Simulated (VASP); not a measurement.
# Zr3MoS2 (an interface model) in VASP: single point with PBEsol+D4

Aim: the single point of Zr3MoS2 (an interface model) with PBEsol+D4.

Program: VASP 6.6.1. These are calculated values, not measurements. Logs are shortened: lines on timing, memory, paths and dates and some standing lists are left out, and cuts for length are marked.

**1. The cell of the first run**

The cell holds layers of an interface, 6 atoms: a = 3.125 Å, b = 3.125 Å, c = 25.111 Å, α = 90.00°, β = 90.00°, γ = 120.00°.

**2. Single point, PBEsol+D4**

Input file INCAR:

```
SYSTEM = Zr3MoS2
PREC     = Accurate       ! precision mode
ENCUT    = 400            ! plane-wave cutoff, eV
EDIFF    = 1E-6           ! SCF threshold, eV
ISMEAR   = 1              ! smearing method
SIGMA    = 0.1            ! smearing width, eV
LREAL    = .FALSE.        ! projectors in reciprocal space
LASPH    = .TRUE.         ! aspherical terms in the spheres
NELM     = 120            ! most SCF steps
ALGO     = Normal         ! electronic algorithm
ISIF     = 2              ! what is computed and relaxed
LWAVE    = .FALSE.        ! write WAVECAR
LCHARG   = .FALSE.        ! write CHGCAR
LDIPOL   = .TRUE.       
IDIPOL   = 3            
DIPOL    = 0.5 0.5 0.514
GGA      = PS             ! functional
IVDW     = 13             ! dispersion correction
NBANDS   = 40             ! bands
GGA_COMPAT= .FALSE.      
NELMDL   = -8
```

Input file KPOINTS:

```
Automatic mesh
0
G
  8 8 1
  0 0 0
```

Input file POSCAR:

```
Zr3MoS2
1.0
    3.1250602447      0.0000000000      0.0000000000
   -1.5625301224      2.7063815603      0.0000000000
    0.0000000000      0.0000000000     25.1105868190
Zr S Mo
3 2 1
Direct
    0.3333333333      0.6666666667      0.2787668823
    0.6666666667      0.3333333333      0.3774435900
    0.3333333333      0.6666666667      0.4819255048
    0.3333333333      0.6666666667      0.5862842356
    0.3333333333      0.6666666667      0.7120460591
    1.0000000000      0.0000000000      0.6500955163
```

Potentials or basis: VASP PAW PBE potentials, release 64 (Zr_sv, S, Mo_sv).

Run with:

```
$ cat potpaw_PBE.64/Zr_sv/POTCAR potpaw_PBE.64/S/POTCAR potpaw_PBE.64/Mo_sv/POTCAR > POTCAR
$ mpirun -np 1 vasp_std > vasp.out
```

OUTCAR:

```text
SYSTEM = Zr3MoS2
   PREC = Accurate
   ENCUT = 400
   EDIFF = 1E-6
   ISMEAR = 1
   LREAL = .FALSE.
   LASPH = .TRUE.
   NELM = 120
   ISIF = 2
   GGA = PS
   IVDW = 13
   NELMDL = -8

 ion  position               nearest neighbor table
   1  0.333  0.667  0.279-   2 3.07   2 3.07   2 3.07
   2  0.667  0.333  0.377-   1 3.07   1 3.07   1 3.07   3 3.18   3 3.18   3 3.18
   3  0.333  0.667  0.482-   4 2.62   2 3.18   2 3.18   2 3.18
   4  0.333  0.667  0.586-   6 2.41   6 2.41   6 2.41   3 2.62
   5  0.333  0.667  0.712-   6 2.38   6 2.38   6 2.38
   6  0.000  0.000  0.650-   5 2.38   5 2.38   5 2.38   4 2.41   4 2.41   4 2.41

  LATTYP: Found a hexagonal cell.
 ALAT       =     3.1250602447
 C/A-ratio  =     8.0352328764

  Lattice vectors:

 A1 = (   3.1250602447,   0.0000000000,   0.0000000000)
 A2 = (  -1.5625301224,   2.7063815603,   0.0000000000)
 A3 = (   0.0000000000,   0.0000000000,  25.1105868190)

Analysis of symmetry for initial positions (statically):
=====================================================================
 Subroutine PRICEL returns:
 Original cell was already a primitive cell.

 Routine SETGRP: Setting up the symmetry group for a
 hexagonal supercell.

 Subroutine GETGRP returns: Found  6 space group operations
 (whereof  6 operations were pure point group operations)
 out of a pool of 24 trial point group operations.

The static configuration has the point symmetry C_3v.

Analysis of symmetry for dynamics (positions and initial velocities):
=====================================================================
 Subroutine PRICEL returns:
 Original cell was already a primitive cell.

 Routine SETGRP: Setting up the symmetry group for a
 hexagonal supercell.

 Subroutine GETGRP returns: Found  6 space group operations
 (whereof  6 operations were pure point group operations)
 out of a pool of 24 trial point group operations.

The dynamic configuration has the point symmetry C_3v.

 Subroutine INISYM returns: Found  6 space group operations
 (whereof  6 operations are pure point group operations),
 and found     1 'primitive' translations

----------------------------------------------------------------------------------------

                                     Primitive cell

  volume of cell :     212.3754

  direct lattice vectors                    reciprocal lattice vectors
     3.125060245  0.000000000  0.000000000     0.319993831  0.184748525  0.000000000
    -1.562530122  2.706381560  0.000000000     0.000000000  0.369497049  0.000000000
     0.000000000  0.000000000 25.110586819     0.000000000  0.000000000  0.039823840

  length of vectors
     3.125060245  3.125060245 25.110586819     0.369497049  0.369497049  0.039823840

  position of ions in fractional coordinates (direct lattice)
     0.333333333  0.666666667  0.278766882
     0.666666667  0.333333333  0.377443590
     0.333333333  0.666666667  0.481925505
     0.333333333  0.666666667  0.586284236
     0.333333333  0.666666667  0.712046059
     0.000000000  0.000000000  0.650095516

  ion indices of the primitive-cell ions
   primitive index   ion index
                 1           1
                 2           2
                 3           3
                 4           4
                 5           5
                 6           6

----------------------------------------------------------------------------------------

 KPOINTS: Automatic mesh

Automatic generation of k-mesh.
 Grid dimensions read from file:
 generate k-points for:    8    8    1

 Generating k-lattice:

  Cartesian coordinates                     Fractional coordinates (reciprocal lattice)
     0.039999229  0.023093566  0.000000000     0.125000000  0.000000000  0.000000000
     0.000000000  0.046187131  0.000000000     0.000000000  0.125000000  0.000000000
     0.000000000  0.000000000  0.039823840     0.000000000  0.000000000  1.000000000

  Length of vectors
     0.046187131  0.046187131  0.039823840

  Shift w.r.t. Gamma in fractional coordinates (k-lattice)
     0.000000000  0.000000000  0.000000000

 Subroutine IBZKPT returns following result:
 ===========================================

 Found     10 irreducible k-points:

 Following reciprocal coordinates:
            Coordinates               Weight
  0.000000  0.000000  0.000000      1.000000
  0.125000 -0.000000  0.000000      6.000000
  0.250000 -0.000000  0.000000      6.000000
  0.375000 -0.000000  0.000000      6.000000
  0.500000 -0.000000  0.000000      3.000000
  0.125000  0.125000  0.000000      6.000000
  0.250000  0.125000  0.000000     12.000000
  0.375000  0.125000  0.000000     12.000000
  0.250000  0.250000  0.000000      6.000000
  0.375000  0.250000  0.000000      6.000000
   k-points           NKPTS =     10   k-points in BZ     NKDIM =     10   number of bands    NBANDS=     40
   number of dos      NEDOS =    301   number of ions     NIONS =      6
   total plane-waves  NPLWV =  67200
   dimension x,y,z NGX =    20 NGY =   20 NGZ =  168
   dimension x,y,z NGXF=    40 NGYF=   40 NGZF=  336
   ions per type =               3   2   1
   NGX,Y,Z   is equivalent  to a cutoff of  10.64, 10.64, 11.12 a.u.
   NGXF,Y,Z  is equivalent  to a cutoff of  21.28, 21.28, 22.25 a.u.
 SYSTEM =  Zr3MoS2
   PREC   = accura    normal or accurate (medium, high low for compatibility)
   ISTART =      0    job   : 0-new  1-cont  2-samecut
   ICHARG =      2    charge: 1-file 2-atom 10-const
   ISPIN  =      1    spin polarized calculation?
   LNONCOLLINEAR =      F non collinear calculations
   LSORBIT =      F    spin-orbit coupling
   LASPH  =      T    aspherical Exc in radial PAW
   ENCUT  =  400.0 eV  29.40 Ry    5.42 a.u.   5.10  5.10 40.95*2*pi/ulx,y,z
   NELM   =    120;   NELMIN=  2; NELMDL= -8     # of ELM steps
   EDIFF  = 0.1E-05   stopping-criterion for ELM
   LREAL  =      F    real-space projection
   EDIFFG = 0.1E-04   stopping-criterion for IOM
   NSW    =      0    number of steps for IOM
   IBRION =     -1    ionic relax: 0-MD 1-quasi-New 2-CG
   NFREE  =      0    steps in history (QN), initial steepest desc. (CG)
   ISIF   =      2    stress and relaxation
   ISYM   =      2    0-nonsym 1-usesym 2-fastsym
   POTIM  = 0.5000    time-step for ionic-motion
   TEBEG  =    0.0;   TEEND  =   0.0 temperature during run
   PSTRESS=    0.0 pullay stress
   NELECT =      62.0000    total number of electrons
   NUPDOWN=      -1.0000    fix difference up-down
   EMIN   =  10.00;   EMAX   =-10.00  energy-range for DOS
   EFERMI =   0.00;   METHOD = LEGACY
   ISMEAR =     1;   SIGMA  =   0.10  broadening in eV -4-tet -1-fermi 0-gaus
   EFERMI_NEDOS =   21; number of points for ismear=-14 and -15
   IALGO  =     38    algorithm
   IMIX   =      4    mixing-type and parameters
     AMIX     =   0.40;   BMIX     =  1.00
     AMIX_MAG =   1.60;   BMIX_MAG =  1.00
  volume/ion in A,a.u.               =      35.40       238.86
  Fermi-wavevector in a.u.,A,eV,Ry     =   1.086019  2.052278 16.047209  1.179437
  Thomas-Fermi vector in A             =   2.222146
   LORBIT       =      0    0 simple, 1 ext, 2 COOP (PROOUT), +10 PAW based schemes
   GGA     = PS    functional components
   LHFCALC =     F    Hartree Fock is set to
   AEXX    =    0.0000 exact exchange contribution
   IVDW    =    13    specifies the selected vdW correction
   LEPSILON=     F    determine dielectric tensor
   LRPA    =     F    only Hartree local field effects (RPA)
 non-spin polarized calculation
 Methfessel and Paxton  Order N= 1 SIGMA  =   0.10
  energy-cutoff  :      400.00
  volume of cell :      212.38
 maximum number of plane-waves:      3883
   NGX = 11   NGY = 11   NGZ = 81

 dipolmoment           0.000000      0.000000     -0.015049 electrons x Angstroem

 number of electron      62.0000004 magnetization

 dipolmoment           0.000000      0.000000      0.019962 electrons x Angstroem

 Free energy of the ion-electron system (eV)
  ---------------------------------------------------
  ext. energy  EPLUGINS =         0.00000000
  ---------------------------------------------------
  free energy    TOTEN  =       -49.54813372 eV

  energy without entropy =      -49.55078515  energy(sigma->0) =      -49.54901753

 E-fermi :   2.9293     XC(G=0):  -6.8643

 val. band max:        2.9282335834   @ k =   0.0000   0.0000   0.0000
 cond. band min:       3.0125142901   @ k =   0.2500  -0.0000   0.0000
 fundamental gap:      0.0842807067
 Fermi energy:         2.9293317791

 k-point     1 :       0.0000    0.0000    0.0000
  band No.  band energies     occupation
      1     -58.8320      2.00000
      2     -45.6230      2.00000
      3     -45.5293      2.00000
      4     -45.2058      2.00000
      5     -33.0424      2.00000
      6     -32.7883      2.00000
[... 32 lines left out ...]
     39       4.5389     -0.00000
     40       4.9133     -0.00000

 k-point     2 :       0.1250   -0.0000    0.0000
  band No.  band energies     occupation
      1     -58.8249      2.00000
      2     -45.6034      2.00000
      3     -45.5105      2.00000
      4     -45.1888      2.00000
      5     -33.0289      2.00000
      6     -32.8566      2.00000
[... 32 lines left out ...]
     39       4.5451     -0.00000
     40       4.9433      0.00000

 k-point     3 :       0.2500   -0.0000    0.0000
  band No.  band energies     occupation
      1     -58.8077      2.00000
      2     -45.5558      2.00000
      3     -45.4646      2.00000
      4     -45.1476      2.00000
      5     -33.0193      2.00000
      6     -32.9958      2.00000
[... 251 lines left out ...]
  band No.  band energies     occupation
      1     -58.7834      2.00000
      2     -45.4878      2.00000
      3     -45.3988      2.00000
      4     -45.0887      2.00000
      5     -33.1589      2.00000
      6     -32.9803      2.00000
[... 32 lines left out ...]
     39       5.2053      0.00000
     40       6.1665      0.00000

 k-point    10 :       0.3750    0.2500    0.0000
  band No.  band energies     occupation
      1     -58.7783      2.00000
      2     -45.4736      2.00000
      3     -45.3850      2.00000
      4     -45.0764      2.00000
      5     -33.1640      2.00000
      6     -33.0327      2.00000
[... 32 lines left out ...]
     39       5.3989      0.00000
     40       6.5263      0.00000

------------------------ aborting loop because EDIFF is reached ----------------------------------------

 vacuum level on the upper side and lower side of the slab       (xc-potential included)        -0.173        -0.557

  DFT-D4 for vdW energy calculation

  Edisp (eV):   -0.95874

  FORCE on cell =-STRESS in cart. coord.  units (eV):
  Direction    XX          YY          ZZ          XY          YZ          ZX
  --------------------------------------------------------------------------------------
  -------------------------------------------------------------------------------------
  Total      -1.20029    -1.20029    -0.09527     0.00000    -0.00000    -0.00000
  in kB      -9.05511    -9.05511    -0.71874     0.00000    -0.00000    -0.00000
  external pressure =       -6.28 kB  Pullay stress =        0.00 kB

 VOLUME and BASIS-vectors are now :
 -----------------------------------------------------------------------------
  energy-cutoff  :      400.00
  volume of cell :      212.38
      direct lattice vectors                 reciprocal lattice vectors
     3.125060245  0.000000000  0.000000000     0.319993831  0.184748525  0.000000000
    -1.562530122  2.706381560  0.000000000     0.000000000  0.369497049  0.000000000
     0.000000000  0.000000000 25.110586819     0.000000000  0.000000000  0.039823840

 POSITION                                       TOTAL-FORCE (eV/Angst)
 -----------------------------------------------------------------------------------
     -0.00000      1.80425      7.00000        -0.000000      0.000000     -0.008371
      1.56253      0.90213      9.47783        -0.000000      0.000000      0.009279
     -0.00000      1.80425     12.10143        -0.000000      0.000000     -0.017122
     -0.00000      1.80425     14.72194         0.000000     -0.000000     -0.006885
     -0.00000      1.80425     17.87989        -0.000000     -0.000000      0.012364
      0.00000      0.00000     16.32428        -0.000000     -0.000000      0.010735
 -----------------------------------------------------------------------------------
    total drift:                               -0.000000     -0.000000      0.005767

  FREE ENERGIE OF THE ION-ELECTRON SYSTEM (eV)
  ---------------------------------------------------
  free  energy   TOTEN  =       -50.5068715014 eV

  energy  without entropy=      -50.5095229346  energy(sigma->0) =      -50.50775531

 vacuum level on the upper side and lower side of the slab         7.470         7.051
```

It took 3.7 min on 1 thread of Intel Xeon 8481C, shared host; peak memory 0.27 GiB.

Results:

* Free energy: -50.5069 eV
* Largest force: 0.017 eV/Å
* Band gap on the k mesh: zero (bands 31 and 32 overlap by 1.19 eV)
* Dispersion energy per atom: -0.160 eV

Forces in eV/Å, atoms in the order of the input:
```
Zr   0.000  0.000 -0.008
Zr   0.000  0.000  0.009
Zr   0.000  0.000 -0.017
S    0.000  0.000 -0.007
S    0.000  0.000  0.012
Mo   0.000  0.000  0.011
```

Caveat: the PAW data sets were made with another functional, which shifts forces and pressure a little.

The gap in the log of VASP goes by the Fermi energy; the results here count the filled bands.